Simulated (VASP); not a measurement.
# NaHF2 (P-1) in VASP: electric field gradients with LDA

Aim: the electric field gradients of NaHF2 with LDA.

Program: VASP 6.6.1. These are calculated values, not measurements. Logs are shortened: lines on timing, memory, paths and dates and some standing lists are left out, and cuts for length are marked.

### Step 1. The cell of the first run

The typed cell holds 4 atoms: a = 5.079 Å, b = 5.040 Å, c = 5.032 Å, α = 39.97°, β = 40.17°, γ = 39.95°.

### Step 2. Electric field gradients, LDA (equal xy, yz and zx shear strains of +1 %)

Input file INCAR:

```
SYSTEM = NaHF2
PREC = Accurate ; ENCUT = 520
EDIFF = 1E-8 ; ISMEAR = -1
SIGMA = 0.02 ; LREAL = .False.
LASPH = .True. ; NELM = 120
ALGO = Normal ; ISIF = 2
LWAVE = .False. ; LCHARG = .False.
LEFG = .True. ; NBANDS = 19
GGA_COMPAT = .False.
```

Input file KPOINTS:

```
Automatic mesh
0
Gamma
  10 10 10
  0 0 0
```

Input file POSCAR:

```
NaHF2
1.0
    1.7566291622      1.0297548910      4.6525025164
   -1.7002612721      1.0124704388      4.6352180643
    0.0132151704     -1.9726422693      4.6288915157
Na H F
1 1 2
Direct
    0.0000000000      0.0000000000      0.0000000000
    0.5000000000      0.5000000000      0.5000000000
    0.4100000000      0.4100000000      0.4100000000
    0.5900000000      0.5900000000      0.5900000000
```

Potentials or basis: VASP PAW LDA potentials, release 64 (Na_pv, H, F).

Started as:

```bash
$ cat potpaw_LDA.64/Na_pv/POTCAR potpaw_LDA.64/H/POTCAR potpaw_LDA.64/F/POTCAR > POTCAR
$ mpirun -np 1 vasp_std > vasp.out
```

OUTCAR:

```text
SYSTEM = NaHF2
   PREC = Accurate
   ENCUT = 520
   EDIFF = 1E-8
   ISMEAR = -1
   LREAL = .False.
   LASPH = .True.
   NELM = 120
   ISIF = 2

 ion  position               nearest neighbor table
   1  0.000  0.000  0.000-   4 2.26   3 2.26   3 2.26   4 2.26   4 2.27   3 2.27
   2  0.500  0.500  0.500-   3 1.25   4 1.25
   3  0.410  0.410  0.410-   2 1.25   1 2.26   1 2.26   1 2.27
   4  0.590  0.590  0.590-   2 1.25   1 2.26   1 2.26   1 2.27

  LATTYP: Found a triclinic cell.
 ALAT       =     3.4419383237
 B/A-ratio  =     1.0043692043
 C/A-ratio  =     1.4618833467
 COS(alpha) =     0.0052657530
 COS(beta)  =     0.3396253623
 COS(gamma) =     0.4934652004

  Lattice vectors:

 A1 = (   1.7134764425,  -2.9851127081,  -0.0063265486)
 A2 = (   3.4568904343,   0.0172844522,   0.0172844521)
 A3 = (   0.0132151704,  -1.9726422693,   4.6288915157)

Analysis of symmetry for initial positions (statically):
=====================================================================
 Subroutine PRICEL returns:
 Original cell was already a primitive cell.

 Routine SETGRP: Setting up the symmetry group for a
 triclinic supercell.

 Subroutine GETGRP returns: Found  2 space group operations
 (whereof  2 operations were pure point group operations)
 out of a pool of  2 trial point group operations.

The static configuration has the point symmetry S_2 .

Analysis of symmetry for dynamics (positions and initial velocities):
=====================================================================
 Subroutine PRICEL returns:
 Original cell was already a primitive cell.

 Routine SETGRP: Setting up the symmetry group for a
 triclinic supercell.

 Subroutine GETGRP returns: Found  2 space group operations
 (whereof  2 operations were pure point group operations)
 out of a pool of  2 trial point group operations.

The dynamic configuration has the point symmetry S_2 .

 Subroutine INISYM returns: Found  2 space group operations
 (whereof  2 operations are pure point group operations),
 and found     1 'primitive' translations

----------------------------------------------------------------------------------------

                                     Primitive cell

  volume of cell :      48.0045

  direct lattice vectors                    reciprocal lattice vectors
     1.756629162  1.029754891  4.652502516     0.288103241  0.165225873  0.069589924
    -1.700261272  1.012470439  4.635218064    -0.290480184  0.168104397  0.072468448
     0.013215170 -1.972642269  4.628891516     0.001304404 -0.334402809  0.073522061

  length of vectors
     5.078574683  5.039963421  5.031712316     0.339331437  0.343350407  0.342392222

  position of ions in fractional coordinates (direct lattice)
     0.000000000  0.000000000  0.000000000
     0.500000000  0.500000000  0.500000000
     0.410000000  0.410000000  0.410000000
     0.590000000  0.590000000  0.590000000

  ion indices of the primitive-cell ions
   primitive index   ion index
                 1           1
                 2           2
                 3           3
                 4           4

----------------------------------------------------------------------------------------

 KPOINTS: Automatic mesh

Automatic generation of k-mesh.
 Grid dimensions read from file:
 generate k-points for:   10   10   10

 Generating k-lattice:

  Cartesian coordinates                     Fractional coordinates (reciprocal lattice)
     0.028810324  0.016522587  0.006958992     0.100000000  0.000000000  0.000000000
    -0.029048018  0.016810440  0.007246845     0.000000000  0.100000000  0.000000000
     0.000130440 -0.033440281  0.007352206     0.000000000  0.000000000  0.100000000

  Length of vectors
     0.033933144  0.034335041  0.034239222

  Shift w.r.t. Gamma in fractional coordinates (k-lattice)
[... 38 lines left out ...]
   dimension x,y,z NGXF=    80 NGYF=   80 NGZF=   80
   ions per type =               1   1   2
   NGX,Y,Z   is equivalent  to a cutoff of  13.09, 13.19, 13.22 a.u.
   NGXF,Y,Z  is equivalent  to a cutoff of  26.19, 26.39, 26.43 a.u.
 SYSTEM =  NaHF2
   PREC   = accura    normal or accurate (medium, high low for compatibility)
   ISTART =      0    job   : 0-new  1-cont  2-samecut
   ICHARG =      2    charge: 1-file 2-atom 10-const
   ISPIN  =      1    spin polarized calculation?
   LNONCOLLINEAR =      F non collinear calculations
   LSORBIT =      F    spin-orbit coupling
   LASPH  =      T    aspherical Exc in radial PAW
   ENCUT  =  520.0 eV  38.22 Ry    6.18 a.u.   9.44  9.37  9.36*2*pi/ulx,y,z
   NELM   =    120;   NELMIN=  2; NELMDL= -5     # of ELM steps
   EDIFF  = 0.1E-07   stopping-criterion for ELM
   LREAL  =      F    real-space projection
   EDIFFG = 0.1E-06   stopping-criterion for IOM
   NSW    =      0    number of steps for IOM
   IBRION =     -1    ionic relax: 0-MD 1-quasi-New 2-CG
   NFREE  =      0    steps in history (QN), initial steepest desc. (CG)
   ISIF   =      2    stress and relaxation
   ISYM   =      2    0-nonsym 1-usesym 2-fastsym
   POTIM  = 0.5000    time-step for ionic-motion
   TEBEG  =    0.0;   TEEND  =   0.0 temperature during run
   PSTRESS=    0.0 pullay stress
   NELECT =      22.0000    total number of electrons
   NUPDOWN=      -1.0000    fix difference up-down
   EMIN   =  10.00;   EMAX   =-10.00  energy-range for DOS
   EFERMI =   0.00;   METHOD = LEGACY
   ISMEAR =    -1;   SIGMA  =   0.02  broadening in eV -4-tet -1-fermi 0-gaus
   EFERMI_NEDOS =   21; number of points for ismear=-14 and -15
   IALGO  =     38    algorithm
   IMIX   =      4    mixing-type and parameters
     AMIX     =   0.40;   BMIX     =  1.00
     AMIX_MAG =   1.60;   BMIX_MAG =  1.00
  volume/ion in A,a.u.               =      12.00        80.99
  Fermi-wavevector in a.u.,A,eV,Ry     =   1.262182  2.385177 21.675473  1.593102
  Thomas-Fermi vector in A             =   2.395603
   LORBIT       =      0    0 simple, 1 ext, 2 COOP (PROOUT), +10 PAW based schemes
   GGA     = CA    functional components
   LHFCALC =     F    Hartree Fock is set to
   AEXX    =    0.0000 exact exchange contribution
   IVDW    =     0    specifies the selected vdW correction
   LEPSILON=     F    determine dielectric tensor
   LRPA    =     F    only Hartree local field effects (RPA)
 non-spin polarized calculation
  energy-cutoff  :      520.00
  volume of cell :       48.00
 maximum number of plane-waves:      1313
 NGX is ok and might be reduce to    40
   NGX = 19   NGY = 19   NGZ = 19

 number of electron      21.9999997 magnetization

 Free energy of the ion-electron system (eV)
  ---------------------------------------------------
  ext. energy  EPLUGINS =         0.00000000
  ---------------------------------------------------
  free energy    TOTEN  =       -18.49700791 eV

  energy without entropy =      -18.49700791  energy(sigma->0) =      -18.49700791

 E-fermi :  -3.8308     XC(G=0):  -8.8357

 val. band max:       -4.2816166287   @ k =   0.5000   0.5000   0.5000
 cond. band min:       2.0262394768   @ k =   0.0000   0.0000   0.0000
 fundamental gap:      6.3078561055
 Fermi energy:        -3.8307572221

 k-point     1 :       0.0000    0.0000    0.0000
  band No.  band energies     occupation
      1     -23.9290      2.00000
      2     -23.3299      2.00000
      3     -22.3192      2.00000
      4     -22.3177      2.00000
      5     -22.0498      2.00000
      6      -8.6819      2.00000
[... 505 lines left out ...]
      6      -8.2761      2.00000
[... 11 lines left out ...]
     18      13.9541      0.00000
     19      15.4946      0.00000

 [... further k-points ...]

------------------------ aborting loop because EDIFF is reached ----------------------------------------

  FORCE on cell =-STRESS in cart. coord.  units (eV):
  Direction    XX          YY          ZZ          XY          YZ          ZX
  --------------------------------------------------------------------------------------
  -------------------------------------------------------------------------------------
  Total       -0.4570354     -0.5057456     -5.3544964     -0.0268666     -0.0836799     -0.0587600
  in kB      -15.2538251    -16.8795572   -178.7094617     -0.8966893     -2.7928659     -1.9611494
  external PRESSURE =     -70.2809480 kB  Pullay stress =       0.0000000 kB

 VOLUME and BASIS-vectors are now :
 -----------------------------------------------------------------------------
  energy-cutoff  :      520.00
  volume of cell :       48.00
      direct lattice vectors                 reciprocal lattice vectors
     1.756629162  1.029754891  4.652502516     0.288103241  0.165225873  0.069589924
    -1.700261272  1.012470439  4.635218064    -0.290480184  0.168104397  0.072468448
     0.013215170 -1.972642269  4.628891516     0.001304404 -0.334402809  0.073522061

 POSITION                                       TOTAL-FORCE (eV/Angst)
 -----------------------------------------------------------------------------------
      0.00000      0.00000      0.00000         0.000000     -0.000000     -0.000000
      0.03479      0.03479      6.95831         0.000000      0.000000      0.000000
      0.02853      0.02853      5.70581         0.000949     -0.009714      2.124650
      0.04105      0.04105      8.21080        -0.000949      0.009714     -2.124650
 -----------------------------------------------------------------------------------
    total drift:                                0.000000      0.000000     -0.000000

  FREE ENERGIE OF THE ION-ELECTRON SYSTEM (eV)
  ---------------------------------------------------
  free  energy   TOTEN  =       -18.4970079059 eV

  energy  without entropy=      -18.4970079059  energy(sigma->0) =      -18.49700791

 Electric field gradients (V/A^2)
---------------------------------------------------------------------
 ion       V_xx      V_yy      V_zz      V_xy      V_xz      V_yz
---------------------------------------------------------------------
   1      -4.876    -3.512     8.388    -0.460    -0.238     0.496
   2       0.307     0.285    -0.592     0.016    -0.018    -0.021
   3     -59.001   -59.262   118.263     0.480     1.268     1.189
   4     -59.001   -59.262   118.263     0.480     1.268     1.189
---------------------------------------------------------------------

 Electric field gradients after diagonalization (V/A^2)
 (convention: |V_zz| > |V_xx| > |V_yy|)
----------------------------------------------------------------------
 ion       V_xx      V_yy      V_zz     asymmetry (V_yy - V_xx)/ V_zz
----------------------------------------------------------------------
   1      -5.017    -3.396     8.414       0.193
   2       0.316     0.277    -0.593       0.065
   3     -59.630   -58.651   118.280       0.008
   4     -59.630   -58.651   118.280       0.008
----------------------------------------------------------------------

           NMR quadrupolar parameters

 Cq : quadrupolar parameter    Cq=e*Q*V_zz/h
 eta: asymmetry parameters     (V_yy - V_xx)/ V_zz
 Q  : nuclear electric quadrupole moment in mb (millibarn)
----------------------------------------------------------------------
 ion       Cq(MHz)       eta       Q (mb)
----------------------------------------------------------------------
   1       0.020       0.193       1.000
   2      -0.001       0.065       1.000
   3       0.286       0.008       1.000
   4       0.286       0.008       1.000
----------------------------------------------------------------------
```

Wall time 32 min (1 thread of Intel Xeon 8259CL, shared host); peak memory 0.47 GiB.

Results:

- Free energy: -18.4970 eV
- Pressure: -7.0 GPa
- Largest force: 2.125 eV/Å
- Band gap on the k mesh: 6.31 eV (least direct gap 6.61 eV)
- Largest electric field gradient by atom: Na +8.4; H -0.6; F +118.3 V/Å²

Forces in eV/Å, atoms in the order of the input:
```
Na   0.000  0.000  0.000
H    0.000  0.000  0.000
F    0.001 -0.010  2.125
F   -0.001  0.010 -2.125
```

Stress tensor (GPa, compression positive):
```
 -1.53  -0.09  -0.20
 -0.09  -1.69  -0.28
 -0.20  -0.28 -17.87
```

Electric field gradients, principal values (V/Å²):
| atom | least | middle | greatest (by size) |
| --- | --- | --- | --- |
| 1 Na | -3.396 | -5.017 | 8.414 |
| 2 H | 0.277 | 0.316 | -0.593 |
| 3 F | -58.651 | -59.630 | 118.280 |
| 4 F | -58.651 | -59.630 | 118.280 |

Caveat: the cell differs from its parent crystal (equal xy, yz and zx shear strains of +1 %); the stress differs along the axes, from -18 to -2 GPa; without QUAD_EFG the Cq values of the log hold for a quadrupole moment of 1 mb, not for the nuclei; forces of over 1 eV/Å act on the atoms, so gaps and moduli don't describe the material at rest. A k mesh can miss the band edges.
